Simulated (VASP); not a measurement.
LiMg, 2 atoms in the cell. The typed cell holds 2 atoms: a = 3.449 Å, b = 3.369 Å, c = 3.452 Å, α = 89.89°, β = 88.75°, γ = 89.54°. 

* Program: VASP 6.6.1
* Task: single point
* Functional: PBEsol
* Potentials or basis: VASP PAW PBE potentials, release 64 (Li_sv, Mg)
* Cutoff: 520 eV
* k mesh: 5 × 5 × 5
* Occupations: methfessel-paxton, width 0.1 eV
* Spin: no spin polarisation
* Dipole correction: no
* Further INCAR settings: ALGO = Normal; EDIFF = 1e-07; NBANDS = 10

Potentials or basis: VASP PAW PBE potentials, release 64 (Li_sv, Mg).

Launch:

```sh
$ cat potpaw_PBE.64/Li_sv/POTCAR potpaw_PBE.64/Mg/POTCAR > POTCAR
$ mpirun -np 1 vasp_std > vasp.out
```

Hardware: 1 thread of Intel Xeon 8259CL, on a shared host.

**Question.** Estimate the wall time of this run.

**Answer.** It took 31 s on 1 thread of Intel Xeon 8259CL, on a shared host, peak memory 0.17 GiB. Counts: scf iterations 11, k points 63.
